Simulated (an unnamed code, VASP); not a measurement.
## Two plane-wave programs on BaBi2O3

The input INCAR:

```
PREC     = Accurate       # precision mode
ENCUT    = 600            # plane-wave cutoff, eV
EDIFF    = 1E-6           # SCF threshold, eV
ISMEAR   = 0              # smearing method
SIGMA    = 0.1            # smearing width, eV
LREAL    = False          # projectors in reciprocal space
LASPH    = True           # aspherical terms in the spheres
NELM     = 80             # most SCF steps
ALGO     = Normal         # electronic algorithm
ISIF     = 3              # what is computed and relaxed
LWAVE    = False          # write WAVECAR
LCHARG   = False          # write CHGCAR
GGA      = PE             # functional
IBRION   = 2              # ionic algorithm
NSW      = 90             # ionic steps
EDIFFG   = -0.04          # ionic threshold
```

File KPOINTS:

```
regular mesh
0
Gamma
  6 6 6
```

Contents of POSCAR:

```
BaBi2O3
1.0
    5.5590050300      0.0000000000      0.0000000000
   -2.7795025200      4.8142395800      0.0000000000
    0.0000000000      0.0000000000      2.9006987600
Ba Bi O
1 2 3
Direct
    0.0000000000      0.0000000000      0.5000000000
    0.3333333300      0.6666666700      0.5000000000
    0.6666666700      0.3333333300      0.5000000000
    0.5000000000      0.5000000000      0.0000000000
    0.0000000000      0.5000000000      0.0000000000
    0.5000000000      0.0000000000      0.0000000000
```

Input for the unnamed code:

```yaml
crystal:
  lattice:
    - [5.55900503, 0.0, 0.0]
    - [-2.77950252, 4.81423958, 0.0]
    - [0.0, 0.0, 2.90069876]
  atoms:
    - { symbol: Ba, position: [0.0, 0.0, 0.5] }
    - { symbol: Bi, position: [0.33333333, 0.66666667, 0.5] }
    - { symbol: Bi, position: [0.66666667, 0.33333333, 0.5] }
    - { symbol: O, position: [0.5, 0.5, 0.0] }
    - { symbol: O, position: [0.0, 0.5, 0.0] }
    - { symbol: O, position: [0.5, 0.0, 0.0] }
basis:
  ecutwfc: 420
kpoints:
  mp_grid: { grid: [6, 6, 6] }
hamiltonian:
  xc: pbe
scf:
  occupations: { method: gaussian, width: 0.1 }
  lower_state_search: "off"
output:
  forces: true
  stress: true
  eigenvalues: true
relax:
  adjacent_minimum: "off"
  f_tol: 0.04
  max_steps: 70
  cell: { stress_tol: 0.4 }
```

Alike in both runs: task relaxation of cell and atoms; functional PBE; k mesh 6 × 6 × 6; occupations gaussian, width 0.1 eV; no spin polarisation.

```csv
,VASP,unnamed code
version,VASP 6.6.1,unnamed code
potentials or method,"VASP PAW PBE potentials, release 64 (Ba_sv, Bi_d, O), cutoff 600 eV","scalar-relativistic, plane waves, PAW"
valence electrons in the cell,58,58
```

VASP gave:

```
gap on the k mesh at the Fermi level, each at its own relaxed structure (eV) : none
relaxed volume (Å³/atom)                                                     : 19.39
relaxed cell length with the largest relative difference (Å)                 : 3.529
```

Q: Estimate the unnamed code's values.

A: gap on the k mesh at the Fermi level, each at its own relaxed structure (eV): none; relaxed volume (Å³/atom): 19.44; relaxed cell length with the largest relative difference (Å): 3.542.

A gap of «none» marks a metal or a gap that the smearing closes.

The k mesh is coarse, so the values compare programs but aren't converged. Neither program's run includes spin-orbit coupling. Noted on VASP's run: the volume moved by over 15 %.

Cost of the runs:

- unnamed code: 70 s of wall time on 1 thread of an Arm Neoverse V1, started by `dft run input.yaml --threads 1 --pin off --max-ram 2560MiB --backend cpu --events-out ev --progress --plain --runs-dir out`.

Each run was timed once on a host shared with other jobs, which can slow it. The unnamed code's time covers its whole relaxation, of 10 steps. The unnamed code was a development build.
